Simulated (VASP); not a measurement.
# K7Cl8 (a cell with a defect) in VASP: a series of runs

The runs below take K7Cl8 (a cell with a defect) through single point, molecular dynamics, with PBEsol.

Everything below comes from runs of VASP 6.6.1. Logs are shortened: lines on timing, memory, paths and dates and some standing lists are left out, and cuts for length are marked.

## 1. The cell of the first run

The cell holds a defect, 15 atoms: a = 8.874 Å, b = 8.874 Å, c = 8.874 Å, α = 60.00°, β = 60.00°, γ = 60.00°.

## 2. Single point, PBEsol

Contents of INCAR:

```
ALGO = Normal ; EDIFF = 1E-6
ENCUT = 520 ; GGA = PS
ISIF = 2 ; ISMEAR = -1
LASPH = T ; LCHARG = F
LREAL = Auto ; LWAVE = F
NBANDS = 72 ; NELM = 60
PREC = Accurate ; SIGMA = 0.05
```

Contents of KPOINTS:

```
k-points
0
Gamma
  1 1 1
```

Contents of POSCAR:

```
K7Cl8
1.0
    0.0000000000      6.2747260000      6.2747260000
    6.2747260000      0.0000000000      6.2747260000
    6.2747260000      6.2747260000      0.0000000000
K Cl
7 8
Direct
   -0.0473964919      0.1446118922     -0.1047376411
   -0.0628951766      0.4141296369      0.2814385839
   -0.0686404474      0.7422634869      0.5125960879
    0.5292661385      0.1222045393      0.0079844124
    0.4769371603      0.0497471921      0.5565262929
    0.5044284005      0.5643035250      0.0009960594
    0.3789488178      0.5671163968      0.5341109715
    0.2194836874      0.4114601976      0.4078265728
    0.1942475257      0.3007222945      0.8740859760
    0.2332611814      0.9961311458      0.2133399929
    0.2475088155      0.8102266139      0.7674837116
    0.7352910709      0.2453732641      0.2131328125
    0.6444504509      0.4623229763      0.6768343351
    0.8494155761      0.7818110305      0.2420583783
    0.7196489536      0.8346659280      0.8633843135
```

Potentials or basis: VASP PAW PBE potentials, release 64 (K_sv, Cl).

Command:

```bash
cat potpaw_PBE.64/K_sv/POTCAR potpaw_PBE.64/Cl/POTCAR > POTCAR
mpirun -np 1 vasp_gam > vasp.out
```

OUTCAR:

```text
EDIFF = 1E-6
   ENCUT = 520
   GGA = PS
   ISIF = 2
   ISMEAR = -1
   LASPH = T
   LREAL = Auto
   NELM = 60
   PREC = Accurate

 ion  position               nearest neighbor table
   1  0.953  0.145  0.895-  12 2.80   9 2.98  11 3.09   4 3.46
   2  0.937  0.414  0.281-  14 2.82   8 3.20
   3  0.931  0.742  0.513-  14 2.66   8 2.98  15 3.01   5 3.51   7 3.54
   4  0.529  0.122  0.008-  10 2.75  15 2.79   9 3.11  13 3.16   1 3.46   6 3.79
   5  0.477  0.050  0.557-  11 2.95   8 2.95  12 3.04   3 3.51
   6  0.504  0.564  0.001-  12 2.91  13 2.92  11 3.08  15 3.20   4 3.79
   7  0.379  0.567  0.534-  13 2.76   9 3.03  11 3.14   8 3.20   3 3.54
   8  0.219  0.411  0.408-   5 2.95   3 2.98   7 3.20   2 3.20
   9  0.194  0.301  0.874-   1 2.98   7 3.03   4 3.11
  10  0.233  0.996  0.213-   4 2.75
  11  0.248  0.810  0.767-   5 2.95   6 3.08   1 3.09   7 3.14
  12  0.735  0.245  0.213-   1 2.80   6 2.91   5 3.04
  13  0.644  0.462  0.677-   7 2.76   6 2.92   4 3.16
  14  0.849  0.782  0.242-   3 2.66   2 2.82
  15  0.720  0.835  0.863-   4 2.79   3 3.01   6 3.20

  LATTYP: Found a face centered cubic cell.
 ALAT       =    12.5494520000

  Lattice vectors:

 A1 = (   0.0000000000,   6.2747260000,   6.2747260000)
 A2 = (   6.2747260000,   0.0000000000,   6.2747260000)
 A3 = (   6.2747260000,   6.2747260000,   0.0000000000)

Analysis of symmetry for initial positions (statically):
=====================================================================
 Subroutine PRICEL returns:
 Original cell was already a primitive cell.

 Routine SETGRP: Setting up the symmetry group for a
 face centered cubic supercell.

 Subroutine GETGRP returns: Found  1 space group operations
 (whereof  1 operations were pure point group operations)
 out of a pool of 48 trial point group operations.

The static configuration has the point symmetry C_1 .

Analysis of symmetry for dynamics (positions and initial velocities):
=====================================================================
 Subroutine PRICEL returns:
 Original cell was already a primitive cell.

 Routine SETGRP: Setting up the symmetry group for a
 face centered cubic supercell.

 Subroutine GETGRP returns: Found  1 space group operations
 (whereof  1 operations were pure point group operations)
 out of a pool of 48 trial point group operations.

The dynamic configuration has the point symmetry C_1 .

 Subroutine INISYM returns: Found  1 space group operations
 (whereof  1 operations are pure point group operations),
 and found     1 'primitive' translations

----------------------------------------------------------------------------------------

                                     Primitive cell

  volume of cell :     494.0994

  direct lattice vectors                    reciprocal lattice vectors
     0.000000000  6.274726000  6.274726000    -0.079684754  0.079684754  0.079684754
     6.274726000  0.000000000  6.274726000     0.079684754 -0.079684754  0.079684754
     6.274726000  6.274726000  0.000000000     0.079684754  0.079684754 -0.079684754

  length of vectors
     8.873802609  8.873802609  8.873802609     0.138018043  0.138018043  0.138018043

  position of ions in fractional coordinates (direct lattice)
     0.952603508  0.144611892  0.895262359
     0.937104823  0.414129637  0.281438584
     0.931359553  0.742263487  0.512596088
     0.529266138  0.122204539  0.007984412
     0.476937160  0.049747192  0.556526293
     0.504428400  0.564303525  0.000996059
     0.378948818  0.567116397  0.534110971
     0.219483687  0.411460198  0.407826573
     0.194247526  0.300722294  0.874085976
     0.233261181  0.996131146  0.213339993
     0.247508815  0.810226614  0.767483712
     0.735291071  0.245373264  0.213132812
     0.644450451  0.462322976  0.676834335
     0.849415576  0.781811031  0.242058378
     0.719648954  0.834665928  0.863384313

  ion indices of the primitive-cell ions
   primitive index   ion index
                 1           1
                 2           2
                 3           3
                 4           4
                 5           5
                 6           6
                 7           7
                 8           8
                 9           9
                10          10
                11          11
                12          12
                13          13
                14          14
                15          15

----------------------------------------------------------------------------------------

 KPOINTS: k-points

Automatic generation of k-mesh.
 Grid dimensions read from file:
 generate k-points for:    1    1    1

 Generating k-lattice:

  Cartesian coordinates                     Fractional coordinates (reciprocal lattice)
    -0.079684754  0.079684754  0.079684754     1.000000000  0.000000000  0.000000000
     0.079684754 -0.079684754  0.079684754     0.000000000  1.000000000  0.000000000
     0.079684754  0.079684754 -0.079684754     0.000000000  0.000000000  1.000000000

  Length of vectors
     0.138018043  0.138018043  0.138018043

  Shift w.r.t. Gamma in fractional coordinates (k-lattice)
     0.000000000  0.000000000  0.000000000

 Subroutine IBZKPT returns following result:
 ===========================================

 Found      1 irreducible k-points:

 Following reciprocal coordinates:
            Coordinates               Weight
  0.000000  0.000000  0.000000      1.000000
   k-points           NKPTS =      1   k-points in BZ     NKDIM =      1   number of bands    NBANDS=     72
   number of dos      NEDOS =    301   number of ions     NIONS =     15
   total plane-waves  NPLWV = 343000
   dimension x,y,z NGX =    70 NGY =   70 NGZ =   70
   dimension x,y,z NGXF=   140 NGYF=  140 NGZF=  140
   ions per type =               7   8
   NGX,Y,Z   is equivalent  to a cutoff of  13.11, 13.11, 13.11 a.u.
   NGXF,Y,Z  is equivalent  to a cutoff of  26.23, 26.23, 26.23 a.u.
 SYSTEM =  unknown system
   PREC   = accura    normal or accurate (medium, high low for compatibility)
   ISTART =      0    job   : 0-new  1-cont  2-samecut
   ICHARG =      2    charge: 1-file 2-atom 10-const
   ISPIN  =      1    spin polarized calculation?
   LNONCOLLINEAR =      F non collinear calculations
   LSORBIT =      F    spin-orbit coupling
   LASPH  =      T    aspherical Exc in radial PAW
   ENCUT  =  520.0 eV  38.22 Ry    6.18 a.u.  16.50 16.50 16.50*2*pi/ulx,y,z
   NELM   =     60;   NELMIN=  2; NELMDL= -5     # of ELM steps
   EDIFF  = 0.1E-05   stopping-criterion for ELM
   LREAL  =      T    real-space projection
   EDIFFG = 0.1E-04   stopping-criterion for IOM
   NSW    =      0    number of steps for IOM
   IBRION =     -1    ionic relax: 0-MD 1-quasi-New 2-CG
   NFREE  =      0    steps in history (QN), initial steepest desc. (CG)
   ISIF   =      2    stress and relaxation
   ISYM   =      2    0-nonsym 1-usesym 2-fastsym
   POTIM  = 0.5000    time-step for ionic-motion
   TEBEG  =    0.0;   TEEND  =   0.0 temperature during run
   PSTRESS=    0.0 pullay stress
   NELECT =     119.0000    total number of electrons
   NUPDOWN=      -1.0000    fix difference up-down
   EMIN   =  10.00;   EMAX   =-10.00  energy-range for DOS
   EFERMI =   0.00;   METHOD = LEGACY
   ISMEAR =    -1;   SIGMA  =   0.05  broadening in eV -4-tet -1-fermi 0-gaus
   EFERMI_NEDOS =   21; number of points for ismear=-14 and -15
   IALGO  =     38    algorithm
   IMIX   =      4    mixing-type and parameters
     AMIX     =   0.40;   BMIX     =  1.00
     AMIX_MAG =   1.60;   BMIX_MAG =  1.00
  volume/ion in A,a.u.               =      32.94       222.29
  Fermi-wavevector in a.u.,A,eV,Ry     =   1.018558  1.924795 14.115503  1.037460
  Thomas-Fermi vector in A             =   2.152022
   LORBIT       =      0    0 simple, 1 ext, 2 COOP (PROOUT), +10 PAW based schemes
   GGA     = PS    functional components
   LHFCALC =     F    Hartree Fock is set to
   AEXX    =    0.0000 exact exchange contribution
   IVDW    =     0    specifies the selected vdW correction
   LEPSILON=     F    determine dielectric tensor
   LRPA    =     F    only Hartree local field effects (RPA)
 non-spin polarized calculation
  energy-cutoff  :      520.00
  volume of cell :      494.10
 maximum number of plane-waves:      6686
 NGX is ok and might be reduce to    70
   NGX = 33   NGY = 33   NGZ = 33

 number of electron     119.0000002 magnetization

 Free energy of the ion-electron system (eV)
  ---------------------------------------------------
  ext. energy  EPLUGINS =         0.00000000
  ---------------------------------------------------
  free energy    TOTEN  =       -47.21673773 eV

  energy without entropy =      -47.10225685  energy(sigma->0) =      -47.15949729

 E-fermi :  -1.5251     XC(G=0):  -7.3803

 val. band max:       -1.5495150931   @ k =   0.0000   0.0000   0.0000
 cond. band min:       2.7862396039   @ k =   0.0000   0.0000   0.0000
 fundamental gap:      4.3357546970
 Fermi energy:        -1.5250884586

 k-point     1 :       0.0000    0.0000    0.0000
  band No.  band energies     occupation
      1     -29.6578      2.00000
      2     -29.5543      2.00000
      3     -29.3878      2.00000
      4     -29.3816      2.00000
      5     -29.3262      2.00000
      6     -29.3004      2.00000
      7     -29.2901      2.00000
      8     -14.8307      2.00000
      9     -14.5639      2.00000
     10     -14.4315      2.00000
     11     -14.3340      2.00000
     12     -14.2800      2.00000
     13     -14.1438      2.00000
     14     -13.9534      2.00000
     15     -13.9000      2.00000
     16     -13.2768      2.00000
     17     -13.1837      2.00000
     18     -13.1441      2.00000
     19     -13.1308      2.00000
     20     -13.1115      2.00000
     21     -13.0219      2.00000
     22     -13.0010      2.00000
     23     -12.9896      2.00000
     24     -12.9512      2.00000
     25     -12.9204      2.00000
     26     -12.9134      2.00000
     27     -12.8943      2.00000
     28     -12.8735      2.00000
     29     -12.8599      2.00000
     30     -12.8398      2.00000
     31     -12.8065      2.00000
     32     -12.7757      2.00000
     33     -12.7144      2.00000
     34     -12.6831      2.00000
     35     -12.5140      2.00000
     36     -12.4139      2.00000
     37      -3.8342      2.00000
     38      -3.2909      2.00000
     39      -3.1401      2.00000
     40      -3.0303      2.00000
     41      -2.9386      2.00000
     42      -2.8277      2.00000
     43      -2.7984      2.00000
     44      -2.7371      2.00000
     45      -2.6299      2.00000
     46      -2.5602      2.00000
     47      -2.5405      2.00000
     48      -2.3757      2.00000
     49      -2.3170      2.00000
     50      -2.2756      2.00000
     51      -2.1523      1.99999
     52      -2.1295      1.99999
     53      -2.0301      1.99992
     54      -1.9811      1.99978
     55      -1.8831      1.99845
     56      -1.7898      1.99001
     57      -1.7428      1.97462
     58      -1.7311      1.96806
     59      -1.6438      1.82966
     60      -1.5495      1.23952
     61       2.7862      0.00000
     62       4.8080      0.00000
     63       4.8715      0.00000
     64       5.0943      0.00000
     65       5.1988      0.00000
     66       5.2859      0.00000
     67       5.3623      0.00000
     68       5.5061      0.00000
     69       5.6837      0.00000
     70       5.7270      0.00000
     71       5.8024      0.00000
 [bands above 71 left out]

------------------------ aborting loop because EDIFF is reached ----------------------------------------

  FORCE on cell =-STRESS in cart. coord.  units (eV):
  Direction    XX          YY          ZZ          XY          YZ          ZX
  --------------------------------------------------------------------------------------
  -------------------------------------------------------------------------------------
  Total        3.1659060      3.1989762      2.2679844     -1.8239418      2.2646336     -1.5546562
  in kB       10.2658356     10.3730697      7.3542156     -5.9143532      7.3433502     -5.0411618
  external PRESSURE =       9.3310403 kB  Pullay stress =       0.0000000 kB

 VOLUME and BASIS-vectors are now :
 -----------------------------------------------------------------------------
  energy-cutoff  :      520.00
  volume of cell :      494.10
      direct lattice vectors                 reciprocal lattice vectors
     0.000000000  6.274726000  6.274726000    -0.079684754  0.079684754  0.079684754
     6.274726000  0.000000000  6.274726000     0.079684754 -0.079684754  0.079684754
     6.274726000  6.274726000  0.000000000     0.079684754  0.079684754 -0.079684754

 POSITION                                       TOTAL-FORCE (eV/Angst)
 -----------------------------------------------------------------------------------
      6.52493     11.59485      6.88473        -0.625493      0.140266      0.055831
      4.36450      7.64603      8.47863        -0.449688      0.065757     -0.138095
      7.87390      9.06043     10.50153         0.398202      0.664848      0.240624
      0.81690      3.37110      4.08780         0.100684      0.150376      0.335139
      3.80420      6.48470      3.30480         0.031294      0.123220      0.001848
      3.54710      3.17140      6.70600         0.595611     -0.216339      0.121333
      6.90990      5.72920      5.93630         0.142655     -0.417908      0.047832
      5.14080      3.93620      3.95900        -0.006568     -0.007572      0.046904
      7.37160      6.70350      3.10580        -0.101187      0.022294      0.113150
      7.58910      2.80230      7.71410         0.241825      0.085915     -0.725449
      9.89970      6.36880      6.63700         0.061768     -0.156768     -0.003088
      2.87700      5.95110      6.15340         0.594840      0.167100     -0.190173
      7.14790      8.29070      6.94470        -0.409327      0.861940      0.159013
      6.42450      6.84870     10.23550        -0.025449     -1.166952      0.157481
     10.65480      9.93310      9.75290        -0.549167     -0.316177     -0.222353
 -----------------------------------------------------------------------------------
    total drift:                               -0.008544     -0.000322      0.008107

  FREE ENERGIE OF THE ION-ELECTRON SYSTEM (eV)
  ---------------------------------------------------
  free  energy   TOTEN  =       -47.2167377281 eV

  energy  without entropy=      -47.1022568463  energy(sigma->0) =      -47.15949729
```

Run time: 96 s. Hardware: 1 thread of Intel Xeon Platinum 8488C (Sapphire Rapids), shared host; peak memory 0.61 GiB.

Results:

| Item | Value |
| --- | --- |
| Free energy | -47.2167 eV |
| Pressure | 0.9 GPa |
| Largest force | 1.178 eV/Å |
| Band gap on the k mesh | zero (an odd number of electrons rules out a gap without spin polarisation) |

Forces on the atoms (eV/Å):
```
K   -0.625  0.140  0.056
K   -0.450  0.066 -0.138
K    0.398  0.665  0.241
K    0.101  0.150  0.335
K    0.031  0.123  0.002
K    0.596 -0.216  0.121
K    0.143 -0.418  0.048
Cl  -0.007 -0.008  0.047
Cl  -0.101  0.022  0.113
Cl   0.242  0.086 -0.725
Cl   0.062 -0.157 -0.003
Cl   0.595  0.167 -0.190
Cl  -0.409  0.862  0.159
Cl  -0.025 -1.167  0.157
Cl  -0.549 -0.316 -0.222
```

Levels at points of the mesh, in eV from the Fermi level:
```
           k point  band 58  band 59  band 60  band 61  band 62  band 63
(0.00, 0.00, 0.00)    -0.21    -0.12    -0.02     4.31     6.33     6.40
```

Caveat: the k points lie up to 0.87 Å⁻¹ apart, too coarse for converged energies and pressures of a metal; the PAW data sets were made with another functional, which shifts forces and pressure a little; an odd number of electrons without spin polarisation forces a metal; a magnetic or distorted state may lie lower.

[end of part 1 of 3]

The gap in the log of VASP goes by the Fermi energy; the results here count the filled bands.